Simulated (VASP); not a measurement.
# Ta2O in VASP: further runs

Ta2O is run at these levels: PBE; tasks: single point.

Program: VASP 6.6.1. These are calculated values, not measurements. Logs are shortened: lines on timing, memory, paths and dates and some standing lists are left out, and cuts for length are marked.

### 1 The cell of the first run

The cell holds a sheet with vacuum, 3 atoms: a = 2.916 Å, b = 2.916 Å, c = 17.000 Å, α = 90.00°, β = 90.00°, γ = 120.00°.

The cell was generated, and may not be a known phase.

### 2 Single point, PBE, collinear spin

INCAR

```
PREC     = Accurate       # precision mode
ENCUT    = 520            # plane-wave cutoff, eV
EDIFF    = 1E-6           # SCF threshold, eV
ISMEAR   = 0              # smearing method
SIGMA    = 0.1            # smearing width, eV
LREAL    = F              # projectors in reciprocal space
LASPH    = T              # aspherical terms in the spheres
NELM     = 200            # most SCF steps
ALGO     = Normal         # electronic algorithm
ISIF     = 2              # what is computed and relaxed
LWAVE    = F              # write WAVECAR
LCHARG   = F              # write CHGCAR
ISPIN    = 2              # spin polarisation
MAGMOM   = 1 1 0          # initial moments
LORBIT   = 11             # projections on sites
LMAXMIX  = 4              # l up to which the mixer works
LDIPOL   = T            
IDIPOL   = 3            
DIPOL    = 0.5 0.5 0.500
GGA      = PE             # functional
NBANDS   = 25             # bands
GGA_COMPAT= F            
NELMDL   = -8
```

KPOINTS

```
regular mesh
0
Gamma
  6 6 1
```

POSCAR

```
Ta2O
1.0
    2.9159885600      0.0000000000      0.0000000000
   -1.4579942800      2.5253198300      0.0000000000
    0.0000000000      0.0000000000     17.0000000000
Ta O
2 1
Direct
    0.0000000000      0.0000000000      0.5796800000
    0.0000000000      0.0000000000      0.4203200000
    0.6666666700      0.3333333300      0.5000000000
```

Potentials or basis: VASP PAW PBE potentials, release 64 (Ta_pv, O).

The run is started by

```
$ cat potpaw_PBE.64/Ta_pv/POTCAR potpaw_PBE.64/O/POTCAR > POTCAR
$ mpirun -np 1 vasp_std > vasp.out
```

OUTCAR:

```text
PREC = Accurate
   ENCUT = 520
   EDIFF = 1E-6
   ISMEAR = 0
   LREAL = F
   LASPH = T
   NELM = 200
   ISIF = 2
   ISPIN = 2
   LORBIT = 11
   GGA = PE
   NELMDL = -8

 ion  position               nearest neighbor table
   1  0.000  0.000  0.580-   3 2.16   3 2.16   3 2.16   2 2.71
   2  0.000  0.000  0.420-   3 2.16   3 2.16   3 2.16   1 2.71
   3  0.667  0.333  0.500-   1 2.16   2 2.16   1 2.16   2 2.16   1 2.16   2 2.16

  LATTYP: Found a hexagonal cell.
 ALAT       =     2.9159885600
 C/A-ratio  =     5.8299268499

  Lattice vectors:

 A1 = (   2.9159885600,   0.0000000000,   0.0000000000)
 A2 = (  -1.4579942800,   2.5253198300,   0.0000000000)
 A3 = (   0.0000000000,   0.0000000000,  17.0000000000)

Analysis of symmetry for initial positions (statically):
=====================================================================
 Subroutine PRICEL returns:
 Original cell was already a primitive cell.

 Routine SETGRP: Setting up the symmetry group for a
 hexagonal supercell.

 Subroutine GETGRP returns: Found 12 space group operations
 (whereof 12 operations were pure point group operations)
 out of a pool of 24 trial point group operations.

The static configuration has the point symmetry D_3h.

Analysis of symmetry for dynamics (positions and initial velocities):
=====================================================================
 Subroutine PRICEL returns:
 Original cell was already a primitive cell.

 Routine SETGRP: Setting up the symmetry group for a
 hexagonal supercell.

 Subroutine GETGRP returns: Found 12 space group operations
 (whereof 12 operations were pure point group operations)
 out of a pool of 24 trial point group operations.

The dynamic configuration has the point symmetry D_3h.

Analysis of structural, dynamic, and magnetic symmetry:
=====================================================================
 Subroutine PRICEL returns:
 Original cell was already a primitive cell.

 Routine SETGRP: Setting up the symmetry group for a
 hexagonal supercell.

 Subroutine GETGRP returns: Found 12 space group operations
 (whereof 12 operations were pure point group operations)
 out of a pool of 24 trial point group operations.

The overall configuration has the point symmetry D_3h.

 Subroutine INISYM returns: Found 12 space group operations
 (whereof 12 operations are pure point group operations),
 and found     1 'primitive' translations

----------------------------------------------------------------------------------------

                                     Primitive cell

  volume of cell :     125.1847

  direct lattice vectors                    reciprocal lattice vectors
     2.915988560  0.000000000  0.000000000     0.342936874  0.197994723  0.000000000
    -1.457994280  2.525319830  0.000000000     0.000000000  0.395989446  0.000000000
     0.000000000  0.000000000 17.000000000     0.000000000  0.000000000  0.058823529

  length of vectors
     2.915988560  2.915988265 17.000000000     0.395989406  0.395989446  0.058823529

  position of ions in fractional coordinates (direct lattice)
     0.000000000  0.000000000  0.579680000
     0.000000000  0.000000000  0.420320000
     0.666666670  0.333333330  0.500000000

  ion indices of the primitive-cell ions
   primitive index   ion index
                 1           1
                 2           2
                 3           3

----------------------------------------------------------------------------------------

 KPOINTS: regular mesh

Automatic generation of k-mesh.
 Grid dimensions read from file:
 generate k-points for:    6    6    1

 Generating k-lattice:

  Cartesian coordinates                     Fractional coordinates (reciprocal lattice)
     0.057156146  0.032999120  0.000000000     0.166666667 -0.000000000  0.000000000
     0.000000000  0.065998241  0.000000000     0.000000000  0.166666667  0.000000000
     0.000000000  0.000000000  0.058823529     0.000000000  0.000000000  1.000000000

  Length of vectors
     0.065998234  0.065998241  0.058823529

  Shift w.r.t. Gamma in fractional coordinates (k-lattice)
     0.000000000  0.000000000  0.000000000

 Subroutine IBZKPT returns following result:
 ===========================================

 Found      7 irreducible k-points:

 Following reciprocal coordinates:
            Coordinates               Weight
  0.000000  0.000000  0.000000      1.000000
  0.166667  0.000000  0.000000      6.000000
  0.333333  0.000000  0.000000      6.000000
  0.500000  0.000000  0.000000      3.000000
  0.166667  0.166667  0.000000      6.000000
  0.333333  0.166667  0.000000     12.000000
  0.333333  0.333333  0.000000      2.000000
   k-points           NKPTS =      7   k-points in BZ     NKDIM =      7   number of bands    NBANDS=     25
   number of dos      NEDOS =    301   number of ions     NIONS =      3
   total plane-waves  NPLWV =  72576
   dimension x,y,z NGX =    24 NGY =   24 NGZ =  126
   dimension x,y,z NGXF=    48 NGYF=   48 NGZF=  252
   ions per type =               2   1
   NGX,Y,Z   is equivalent  to a cutoff of  13.68, 13.68, 12.32 a.u.
   NGXF,Y,Z  is equivalent  to a cutoff of  27.37, 27.37, 24.64 a.u.
 SYSTEM =  unknown system
   PREC   = accura    normal or accurate (medium, high low for compatibility)
   ISTART =      0    job   : 0-new  1-cont  2-samecut
   ICHARG =      2    charge: 1-file 2-atom 10-const
   ISPIN  =      2    spin polarized calculation?
   LNONCOLLINEAR =      F non collinear calculations
   LSORBIT =      F    spin-orbit coupling
   LASPH  =      T    aspherical Exc in radial PAW
   ENCUT  =  520.0 eV  38.22 Ry    6.18 a.u.   5.42  5.42 31.61*2*pi/ulx,y,z
   NELM   =    200;   NELMIN=  2; NELMDL= -8     # of ELM steps
   EDIFF  = 0.1E-05   stopping-criterion for ELM
   LREAL  =      F    real-space projection
   EDIFFG = 0.1E-04   stopping-criterion for IOM
   NSW    =      0    number of steps for IOM
   IBRION =     -1    ionic relax: 0-MD 1-quasi-New 2-CG
   NFREE  =      0    steps in history (QN), initial steepest desc. (CG)
   ISIF   =      2    stress and relaxation
   ISYM   =      2    0-nonsym 1-usesym 2-fastsym
   POTIM  = 0.5000    time-step for ionic-motion
   TEBEG  =    0.0;   TEEND  =   0.0 temperature during run
   PSTRESS=    0.0 pullay stress
   NELECT =      28.0000    total number of electrons
   NUPDOWN=      -1.0000    fix difference up-down
   EMIN   =  10.00;   EMAX   =-10.00  energy-range for DOS
   EFERMI =   0.00;   METHOD = LEGACY
   ISMEAR =     0;   SIGMA  =   0.10  broadening in eV -4-tet -1-fermi 0-gaus
   EFERMI_NEDOS =   21; number of points for ismear=-14 and -15
   IALGO  =     38    algorithm
   IMIX   =      4    mixing-type and parameters
     AMIX     =   0.40;   BMIX     =  1.00
     AMIX_MAG =   1.60;   BMIX_MAG =  1.00
  volume/ion in A,a.u.               =      41.73       281.60
  Fermi-wavevector in a.u.,A,eV,Ry     =   0.993750  1.877915 13.436284  0.987539
  Thomas-Fermi vector in A             =   2.125653
   LORBIT       =     11    0 simple, 1 ext, 2 COOP (PROOUT), +10 PAW based schemes
   GGA     = PE    functional components
   LHFCALC =     F    Hartree Fock is set to
   AEXX    =    0.0000 exact exchange contribution
   IVDW    =     0    specifies the selected vdW correction
   LEPSILON=     F    determine dielectric tensor
   LRPA    =     F    only Hartree local field effects (RPA)
 spin polarized calculation
 Gauss-broadening in eV      SIGMA  =   0.10
  energy-cutoff  :      520.00
  volume of cell :      125.18
 maximum number of plane-waves:      3435
 NGX is ok and might be reduce to    24

 number of electron      27.9999999 magnetization      -0.0004224

 number of electron      27.9999999 magnetization       0.0000683

 dipolmoment           0.000000      0.000000     -0.000000 electrons x Angstroem

 Free energy of the ion-electron system (eV)
  ---------------------------------------------------
  ext. energy  EPLUGINS =         0.00000000
  ---------------------------------------------------
  free energy    TOTEN  =       -28.19957423 eV

  energy without entropy =      -28.17641224  energy(sigma->0) =      -28.18799324

 E-fermi :  -1.1294     XC(G=0):  -5.1727

 val. band max:       -1.1866009652   @ k =   0.1667   0.0000   0.0000
 cond. band min:      -1.1273388115   @ k =   0.3333   0.3333   0.0000
 fundamental gap:      0.0592621537
 Fermi energy:        -1.1293768185

 spin component 1

 k-point     1 :       0.0000    0.0000    0.0000
  band No.  band energies     occupation
      1     -36.6905      1.00000
      2     -35.7858      1.00000
      3     -35.2888      1.00000
      4     -35.2888      1.00000
      5     -35.2052      1.00000
      6     -35.2052      1.00000
[... 17 lines left out ...]
     24       3.8828      0.00000
     25       4.1277      0.00000

 k-point     2 :       0.1667    0.0000    0.0000
  band No.  band energies     occupation
      1     -36.6242      1.00000
      2     -35.7507      1.00000
      3     -35.5780      1.00000
      4     -35.4635      1.00000
      5     -35.3508      1.00000
      6     -35.2626      1.00000
[... 17 lines left out ...]
     24       4.7974      0.00000
     25       4.8570      0.00000
[... 110 lines left out ...]
     24       8.3364      0.00000
     25       8.4306      0.00000

 k-point     7 :       0.3333    0.3333    0.0000
  band No.  band energies     occupation
      1     -36.3522      1.00000
      2     -36.1319      1.00000
      3     -35.9937      1.00000
      4     -35.9220      1.00000
      5     -35.8671      1.00000
      6     -35.6224      1.00000
[... 17 lines left out ...]
     24       9.0593      0.00000
     25       9.5914      0.00000
 Fermi energy:        -1.1293768185

 spin component 2

 k-point     1 :       0.0000    0.0000    0.0000
  band No.  band energies     occupation
      1     -36.6905      1.00000
      2     -35.7858      1.00000
      3     -35.2888      1.00000
      4     -35.2888      1.00000
      5     -35.2052      1.00000
      6     -35.2052      1.00000
[... 17 lines left out ...]
     24       3.9461      0.00000
     25       4.1374      0.00000

 k-point     2 :       0.1667    0.0000    0.0000
  band No.  band energies     occupation
      1     -36.6241      1.00000
      2     -35.7506      1.00000
      3     -35.5780      1.00000
      4     -35.4634      1.00000
      5     -35.3508      1.00000
      6     -35.2626      1.00000
[... 17 lines left out ...]
     24       4.8067      0.00000
     25       4.9323      0.00000
[... 110 lines left out ...]
     24       8.3416      0.00000
     25       8.4634      0.00000

 k-point     7 :       0.3333    0.3333    0.0000
  band No.  band energies     occupation
      1     -36.3522      1.00000
      2     -36.1319      1.00000
      3     -35.9937      1.00000
      4     -35.9219      1.00000
      5     -35.8670      1.00000
      6     -35.6224      1.00000
[... 17 lines left out ...]
     24       9.0595      0.00000
     25       9.5923      0.00000

------------------------ aborting loop because EDIFF is reached ----------------------------------------

 vacuum level on the upper side and lower side of the slab       (xc-potential included)        -0.061        -0.061

  FORCE on cell =-STRESS in cart. coord.  units (eV):
  Direction    XX          YY          ZZ          XY          YZ          ZX
  --------------------------------------------------------------------------------------
  -------------------------------------------------------------------------------------
  Total        2.2361875      2.2361869      9.2912685      0.0000000      0.0000000      0.0000000
  in kB       28.6198709     28.6198632    118.9144043      0.0000000      0.0000000      0.0000000
  external PRESSURE =      58.7180461 kB  Pullay stress =       0.0000000 kB

 VOLUME and BASIS-vectors are now :
 -----------------------------------------------------------------------------
  energy-cutoff  :      520.00
  volume of cell :      125.18
      direct lattice vectors                 reciprocal lattice vectors
     2.915988560  0.000000000  0.000000000     0.342936874  0.197994723  0.000000000
    -1.457994280  2.525319830  0.000000000     0.000000000  0.395989446  0.000000000
     0.000000000  0.000000000 17.000000000     0.000000000  0.000000000  0.058823529

 POSITION                                       TOTAL-FORCE (eV/Angst)
 -----------------------------------------------------------------------------------
      0.00000      0.00000      9.85456        -0.000000     -0.000000      3.442606
      0.00000      0.00000      7.14544        -0.000000     -0.000000     -3.442606
      1.45799      0.84177      8.50000         0.000000      0.000000      0.000000
 -----------------------------------------------------------------------------------
    total drift:                               -0.000016      0.000002      0.000000

  FREE ENERGIE OF THE ION-ELECTRON SYSTEM (eV)
  ---------------------------------------------------
  free  energy   TOTEN  =       -28.1995742340 eV

  energy  without entropy=      -28.1764122383  energy(sigma->0) =      -28.18799324

 vacuum level on the upper side and lower side of the slab         3.852         3.852

 total charge

# of ion       s       p       d       tot
------------------------------------------
    1        0.342   6.184   2.390   8.916
    2        0.342   6.184   2.390   8.916
    3        1.570   3.514   0.000   5.084
--------------------------------------------------
tot          2.254  15.882   4.781  22.917

 magnetization (x)

# of ion       s       p       d       tot
------------------------------------------
    1        0.000   0.000   0.000   0.000
    2        0.000   0.000   0.000   0.000
    3        0.000   0.000   0.000   0.000
--------------------------------------------------
tot          0.000   0.000   0.000   0.000
```

It took 1.8 min on 1 thread of Intel Xeon 8481C, shared host; peak memory 0.32 GiB.

Results:

```yaml
Free_energy: -28.1996 eV
Largest_force: 3.443 eV/Å
Band_gap_on_the_k_mesh: zero (filled and empty bands overlap)
Net_moment: 0.00 μB per cell
Valence_electrons_inside_the_program's_atomic_spheres: Ta 8.92; O 5.08
```

Forces on the atoms (eV/Å):
```
Ta   0.000  0.000  3.443
Ta   0.000  0.000 -3.443
O    0.000  0.000  0.000
```

Levels at points of the mesh, in eV from the Fermi level:
Spin up:
| k point | band 10 | band 11 | band 12 | band 13 | band 14 | band 15 | band 16 | band 17 | band 18 | band 19 |
| --- | --- | --- | --- | --- | --- | --- | --- | --- | --- | --- |
| (0.00, 0.00, 0.00) | -7.42 | -4.37 | -1.90 | -1.65 | 0.50 | 0.50 | 0.68 | 0.92 | 0.92 | 2.96 |
| (0.50, 0.00, 0.00) | -7.81 | -3.07 | -2.08 | -0.22 | 0.43 | 1.15 | 3.24 | 3.52 | 3.93 | 5.06 |
Spin down:
| k point | band 10 | band 11 | band 12 | band 13 | band 14 | band 15 | band 16 | band 17 | band 18 | band 19 |
| --- | --- | --- | --- | --- | --- | --- | --- | --- | --- | --- |
| (0.00, 0.00, 0.00) | -7.42 | -4.37 | -1.90 | -1.65 | 0.50 | 0.50 | 0.68 | 0.92 | 0.92 | 2.96 |
| (0.50, 0.00, 0.00) | -7.81 | -3.07 | -2.08 | -0.22 | 0.43 | 1.15 | 3.24 | 3.52 | 3.93 | 5.06 |

Caveat: the k points lie up to 0.41 Å⁻¹ apart, too coarse for converged energies and pressures of a metal; spin-orbit coupling is left out, which moves the levels of the heavy elements.

[end of part 1 of 2]

The gap in the log of VASP goes by the Fermi energy; the results here count the filled bands.